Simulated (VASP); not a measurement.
# ReB (P2_13) in VASP: single point with PBEsol

Aim: the single point of ReB with PBEsol.

All numbers are computed with VASP 6.6.1; they aren't measurements. Logs are shortened: lines on timing, memory, paths and dates and some standing lists are left out, and cuts for length are marked.

## 1. The cell of the first run

The structure is cubic, space group P2_13 (No. 198). Conventional cell: a = 4.173 Å, b = 4.173 Å, c = 4.173 Å, α = 90.00°, β = 90.00°, γ = 90.00°. Within 2.9 Å of Re (site symmetry 3) lie 7 B at 2.17 to 2.33 Å and 6 Re at 2.56 Å. B (site symmetry 3) has 7 Re at 2.17 to 2.33 Å and 6 B at 2.59 Å within 2.9 Å.

## 2. Single point, PBEsol

INCAR reads:

```
PREC = Accurate
ENCUT = 600
EDIFF = 1E-6
ISMEAR = -1
SIGMA = 0.1
LREAL = F
LASPH = T
NELM = 120
ALGO = Normal
ISIF = 2
LWAVE = F
LCHARG = T
GGA = PS
LELF = T
LVHAR = T
NBANDS = 30
GGA_COMPAT = F
```

KPOINTS reads:

```
regular mesh
0
Gamma
  8 8 8
```

POSCAR reads:

```
ReB
1.0
    4.1727940000      0.0000000000      0.0000000000
    0.0000000000      4.1727940000      0.0000000000
    0.0000000000      0.0000000000      4.1727940000
Re B
4 4
Direct
    0.1400000000      0.1400000000      0.1400000000
    0.3600000000      0.8600000000      0.6400000000
    0.6400000000      0.3600000000      0.8600000000
    0.8600000000      0.6400000000      0.3600000000
    0.8400000000      0.8400000000      0.8400000000
    0.6600000000      0.1600000000      0.3400000000
    0.3400000000      0.6600000000      0.1600000000
    0.1600000000      0.3400000000      0.6600000000
```

Potentials or basis: VASP PAW PBE potentials, release 64 (Re, B).

On the command line:

```
$ cat potpaw_PBE.64/Re/POTCAR potpaw_PBE.64/B/POTCAR > POTCAR
$ mpirun -np 1 vasp_std > vasp.out
```

OUTCAR:

```text
PREC = Accurate
   ENCUT = 600
   EDIFF = 1E-6
   ISMEAR = -1
   LREAL = F
   LASPH = T
   NELM = 120
   ISIF = 2
   GGA = PS

 ion  position               nearest neighbor table
   1  0.140  0.140  0.140-   5 2.17   6 2.17   7 2.17   8 2.17   7 2.33   8 2.33   6 2.33   3 2.56
                             4 2.56   2 2.56   2 2.56   4 2.56   3 2.56
   2  0.360  0.860  0.640-   6 2.17   5 2.17   7 2.17   8 2.17   7 2.33   8 2.33   5 2.33   1 2.56
                             1 2.56   3 2.56   3 2.56   4 2.56   4 2.56
   3  0.640  0.360  0.860-   7 2.17   6 2.17   5 2.17   8 2.17   8 2.33   6 2.33   5 2.33   1 2.56
                             4 2.56   2 2.56   2 2.56   4 2.56   1 2.56
   4  0.860  0.640  0.360-   8 2.17   6 2.17   7 2.17   5 2.17   6 2.33   5 2.33   7 2.33   1 2.56
                             3 2.56   2 2.56   1 2.56   2 2.56   3 2.56
   5  0.840  0.840  0.840-   1 2.17   2 2.17   3 2.17   4 2.17   3 2.33   4 2.33   2 2.33
   6  0.660  0.160  0.340-   2 2.17   1 2.17   3 2.17   4 2.17   3 2.33   4 2.33   1 2.33
   7  0.340  0.660  0.160-   3 2.17   2 2.17   1 2.17   4 2.17   4 2.33   2 2.33   1 2.33
   8  0.160  0.340  0.660-   4 2.17   2 2.17   3 2.17   1 2.17   2 2.33   1 2.33   3 2.33

  LATTYP: Found a simple cubic cell.
 ALAT       =     4.1727940000

  Lattice vectors:

 A1 = (   4.1727940000,   0.0000000000,   0.0000000000)
 A2 = (   0.0000000000,   4.1727940000,   0.0000000000)
 A3 = (   0.0000000000,   0.0000000000,   4.1727940000)

Analysis of symmetry for initial positions (statically):
=====================================================================
 Subroutine PRICEL returns:
 Original cell was already a primitive cell.

 Routine SETGRP: Setting up the symmetry group for a
 simple cubic supercell.

 Subroutine GETGRP returns: Found 12 space group operations
 (whereof  3 operations were pure point group operations)
 out of a pool of 48 trial point group operations.

The static configuration has the point symmetry C_3 .
 The point group associated with its full space group is T   .

Analysis of symmetry for dynamics (positions and initial velocities):
=====================================================================
 Subroutine PRICEL returns:
 Original cell was already a primitive cell.

 Routine SETGRP: Setting up the symmetry group for a
 simple cubic supercell.

 Subroutine GETGRP returns: Found 12 space group operations
 (whereof  3 operations were pure point group operations)
 out of a pool of 48 trial point group operations.

The dynamic configuration has the point symmetry C_3 .
 The point group associated with its full space group is T   .

 Subroutine INISYM returns: Found 12 space group operations
 (whereof  3 operations are pure point group operations),
 and found     1 'primitive' translations

----------------------------------------------------------------------------------------

                                     Primitive cell

  volume of cell :      72.6576

  direct lattice vectors                    reciprocal lattice vectors
     4.172794000  0.000000000  0.000000000     0.239647584  0.000000000  0.000000000
     0.000000000  4.172794000  0.000000000     0.000000000  0.239647584  0.000000000
     0.000000000  0.000000000  4.172794000     0.000000000  0.000000000  0.239647584

  length of vectors
     4.172794000  4.172794000  4.172794000     0.239647584  0.239647584  0.239647584

  position of ions in fractional coordinates (direct lattice)
     0.140000000  0.140000000  0.140000000
     0.360000000  0.860000000  0.640000000
     0.640000000  0.360000000  0.860000000
     0.860000000  0.640000000  0.360000000
     0.840000000  0.840000000  0.840000000
     0.660000000  0.160000000  0.340000000
     0.340000000  0.660000000  0.160000000
     0.160000000  0.340000000  0.660000000

  ion indices of the primitive-cell ions
   primitive index   ion index
                 1           1
                 2           2
                 3           3
                 4           4
                 5           5
                 6           6
                 7           7
                 8           8

----------------------------------------------------------------------------------------

 KPOINTS: regular mesh

Automatic generation of k-mesh.
 Grid dimensions read from file:
 generate k-points for:    8    8    8

 Generating k-lattice:

  Cartesian coordinates                     Fractional coordinates (reciprocal lattice)
     0.029955948  0.000000000  0.000000000     0.125000000  0.000000000  0.000000000
     0.000000000  0.029955948  0.000000000     0.000000000  0.125000000  0.000000000
     0.000000000  0.000000000  0.029955948     0.000000000  0.000000000  0.125000000

  Length of vectors
     0.029955948  0.029955948  0.029955948

  Shift w.r.t. Gamma in fractional coordinates (k-lattice)
     0.000000000  0.000000000  0.000000000

 Subroutine IBZKPT returns following result:
 ===========================================

 Found     45 irreducible k-points:

 Following reciprocal coordinates:
            Coordinates               Weight
  0.000000  0.000000  0.000000      1.000000
  0.125000  0.000000  0.000000      6.000000
  0.250000  0.000000  0.000000      6.000000
  0.375000  0.000000  0.000000      6.000000
  0.500000  0.000000  0.000000      3.000000
  0.125000  0.125000  0.000000     12.000000
[... 16 lines left out ...]
  0.250000  0.125000  0.125000     24.000000
  0.375000  0.125000  0.125000     24.000000
 [... further k-points ...]
   k-points           NKPTS =     45   k-points in BZ     NKDIM =     45   number of bands    NBANDS=     30
   number of dos      NEDOS =    301   number of ions     NIONS =      8
   total plane-waves  NPLWV =  46656
   dimension x,y,z NGX =    36 NGY =   36 NGZ =   36
   dimension x,y,z NGXF=    72 NGYF=   72 NGZF=   72
   ions per type =               4   4
   NGX,Y,Z   is equivalent  to a cutoff of  14.34, 14.34, 14.34 a.u.
   NGXF,Y,Z  is equivalent  to a cutoff of  28.69, 28.69, 28.69 a.u.
 SYSTEM =  unknown system
   PREC   = accura    normal or accurate (medium, high low for compatibility)
   ISTART =      0    job   : 0-new  1-cont  2-samecut
   ICHARG =      2    charge: 1-file 2-atom 10-const
   ISPIN  =      1    spin polarized calculation?
   LNONCOLLINEAR =      F non collinear calculations
   LSORBIT =      F    spin-orbit coupling
   LASPH  =      T    aspherical Exc in radial PAW
   ENCUT  =  600.0 eV  44.10 Ry    6.64 a.u.   8.33  8.33  8.33*2*pi/ulx,y,z
   NELM   =    120;   NELMIN=  2; NELMDL= -5     # of ELM steps
   EDIFF  = 0.1E-05   stopping-criterion for ELM
   LREAL  =      F    real-space projection
   EDIFFG = 0.1E-04   stopping-criterion for IOM
   NSW    =      0    number of steps for IOM
   IBRION =     -1    ionic relax: 0-MD 1-quasi-New 2-CG
   NFREE  =      0    steps in history (QN), initial steepest desc. (CG)
   ISIF   =      2    stress and relaxation
   ISYM   =      2    0-nonsym 1-usesym 2-fastsym
   POTIM  = 0.5000    time-step for ionic-motion
   TEBEG  =    0.0;   TEEND  =   0.0 temperature during run
   PSTRESS=    0.0 pullay stress
   NELECT =      40.0000    total number of electrons
   NUPDOWN=      -1.0000    fix difference up-down
   EMIN   =  10.00;   EMAX   =-10.00  energy-range for DOS
   EFERMI =   0.00;   METHOD = LEGACY
   ISMEAR =    -1;   SIGMA  =   0.10  broadening in eV -4-tet -1-fermi 0-gaus
   EFERMI_NEDOS =   21; number of points for ismear=-14 and -15
   IALGO  =     38    algorithm
   IMIX   =      4    mixing-type and parameters
     AMIX     =   0.40;   BMIX     =  1.00
     AMIX_MAG =   1.60;   BMIX_MAG =  1.00
  volume/ion in A,a.u.               =       9.08        61.29
  Fermi-wavevector in a.u.,A,eV,Ry     =   1.341739  2.535518 24.494054  1.800262
  Thomas-Fermi vector in A             =   2.469948
   LORBIT       =      0    0 simple, 1 ext, 2 COOP (PROOUT), +10 PAW based schemes
   GGA     = PS    functional components
   LHFCALC =     F    Hartree Fock is set to
   AEXX    =    0.0000 exact exchange contribution
   IVDW    =     0    specifies the selected vdW correction
   LEPSILON=     F    determine dielectric tensor
   LRPA    =     F    only Hartree local field effects (RPA)
 non-spin polarized calculation
  energy-cutoff  :      600.00
  volume of cell :       72.66
 maximum number of plane-waves:      2469
 NGX is ok and might be reduce to    36

 number of electron      40.0000001 magnetization

 Free energy of the ion-electron system (eV)
  ---------------------------------------------------
  ext. energy  EPLUGINS =         0.00000000
  ---------------------------------------------------
  free energy    TOTEN  =       -78.72763278 eV

  energy without entropy =      -78.62717218  energy(sigma->0) =      -78.67740248

 E-fermi :  10.0955     XC(G=0): -14.2037

 val. band max:       10.0775594477   @ k =   0.3750   0.3750   0.0000
 cond. band min:      10.1721197406   @ k =  -0.2500   0.5000   0.1250
 fundamental gap:      0.0945602929
 Fermi energy:        10.0954523868

 k-point     1 :       0.0000    0.0000    0.0000
  band No.  band energies     occupation
      1      -4.0505      2.00000
      2       0.6988      2.00000
      3       0.6988      2.00000
      4       0.6988      2.00000
      5       3.4018      2.00000
      6       3.4018      2.00000
[... 22 lines left out ...]
     29      16.4133      0.00000
     30      16.4581      0.00000

 k-point     2 :       0.1250    0.0000    0.0000
  band No.  band energies     occupation
      1      -3.8766      2.00000
      2       0.3683      2.00000
      3       0.6446      2.00000
      4       0.9729      2.00000
      5       2.7207      2.00000
      6       3.3973      2.00000
[... 22 lines left out ...]
     29      16.4202      0.00000
     30      16.8133      0.00000

 k-point     3 :       0.2500    0.0000    0.0000
  band No.  band energies     occupation
      1      -3.3713      2.00000
      2      -0.0632      2.00000
      3       0.5305      2.00000
      4       1.0821      2.00000
      5       2.1740      2.00000
      6       3.5410      2.00000
[... 22 lines left out ...]
     29      16.3563      0.00000
     30      17.2819      0.00000

 k-point     4 :       0.3750    0.0000    0.0000
  band No.  band energies     occupation
      1      -2.5889      2.00000
      2      -0.7274      2.00000
      3       0.4665      2.00000
      4       0.8161      2.00000
      5       2.2392      2.00000
      6       3.2631      2.00000
[... 22 lines left out ...]
     29      16.0376      0.00000
     30      16.8001      0.00000

 k-point     5 :       0.5000    0.0000    0.0000
  band No.  band energies     occupation
      1      -1.6410      2.00000
      2      -1.6410      2.00000
      3       0.5479      2.00000
      4       0.5479      2.00000
      5       2.6941      2.00000
      6       2.6941      2.00000
[... 22 lines left out ...]
     29      16.3345      0.00000
     30      16.3355      0.00000
[... 526 lines left out ...]
     29      16.5256      0.00000
     30      16.6357      0.00000

 k-point    22 :       0.1250    0.1250    0.1250
  band No.  band energies     occupation
      1      -3.5398      2.00000
      2       0.2955      2.00000
      3       0.3912      2.00000
      4       1.1785      2.00000
      5       2.4896      2.00000
      6       3.1208      2.00000
[... 22 lines left out ...]
     29      16.6700      0.00000
     30      16.8898      0.00000

 k-point    23 :       0.2500    0.1250    0.1250
  band No.  band energies     occupation
      1      -3.0564      2.00000
      2       0.0210      2.00000
      3       0.3637      2.00000
      4       1.2031      2.00000
      5       2.2081      2.00000
      6       3.1475      2.00000
[... 22 lines left out ...]
     29      16.6013      0.00000
     30      17.1635      0.00000

 k-point    24 :       0.3750    0.1250    0.1250
  band No.  band energies     occupation
      1      -2.3115      2.00000
      2      -0.5676      2.00000
      3       0.4370      2.00000
      4       0.9295      2.00000
      5       2.2501      2.00000
      6       2.9097      2.00000
[... 22 lines left out ...]
     29      16.3279      0.00000
     30      16.7033      0.00000

 [... further k-points ...]
[... 5 lines left out ...]
  --------------------------------------------------------------------------------------
  -------------------------------------------------------------------------------------
  Total       35.7124815     35.7124815     35.7124815      0.0000000      0.0000000      0.0000000
  in kB      787.4985722    787.4985722    787.4985722      0.0000000      0.0000000      0.0000000
  external PRESSURE =     787.4985722 kB  Pullay stress =       0.0000000 kB

 VOLUME and BASIS-vectors are now :
 -----------------------------------------------------------------------------
  energy-cutoff  :      600.00
  volume of cell :       72.66
      direct lattice vectors                 reciprocal lattice vectors
     4.172794000  0.000000000  0.000000000     0.239647584  0.000000000  0.000000000
     0.000000000  4.172794000  0.000000000     0.000000000  0.239647584  0.000000000
     0.000000000  0.000000000  4.172794000     0.000000000  0.000000000  0.239647584

 POSITION                                       TOTAL-FORCE (eV/Angst)
 -----------------------------------------------------------------------------------
      0.58419      0.58419      0.58419         0.192424      0.192424      0.192424
      1.50221      3.58860      2.67059        -0.192424     -0.192424      0.192424
      2.67059      1.50221      3.58860         0.192424     -0.192424     -0.192424
      3.58860      2.67059      1.50221        -0.192424      0.192424     -0.192424
      3.50515      3.50515      3.50515         0.917727      0.917727      0.917727
      2.75404      0.66765      1.41875        -0.917727     -0.917727      0.917727
      1.41875      2.75404      0.66765         0.917727     -0.917727     -0.917727
      0.66765      1.41875      2.75404        -0.917727      0.917727     -0.917727
 -----------------------------------------------------------------------------------
    total drift:                                0.000000      0.000000      0.000000

  FREE ENERGIE OF THE ION-ELECTRON SYSTEM (eV)
  ---------------------------------------------------
  free  energy   TOTEN  =       -78.7276327789 eV

  energy  without entropy=      -78.6271721750  energy(sigma->0) =      -78.67740248
```

Wall time 2.5 min (1 thread of Intel Xeon 8481C, shared host); peak memory 0.26 GiB.

Results:

```
Free energy            : -78.7276 eV
Pressure               : 78.7 GPa
Largest force          : 1.590 eV/Å
Band gap on the k mesh : zero (bands 20 and 21 overlap by 2.38 eV)
```

Forces in eV/Å, atoms in the order of the input:
```
Re   0.192  0.192  0.192
Re  -0.192 -0.192  0.192
Re   0.192 -0.192 -0.192
Re  -0.192  0.192 -0.192
B    0.918  0.918  0.918
B   -0.918 -0.918  0.918
B    0.918 -0.918 -0.918
B   -0.918  0.918 -0.918
```

Caveat: the cell stands under pressure; the PAW data sets were made with another functional, which shifts forces and pressure a little; spin-orbit coupling is left out, which moves the levels of the heavy elements.

The gap in the log of VASP goes by the Fermi energy; the results here count the filled bands.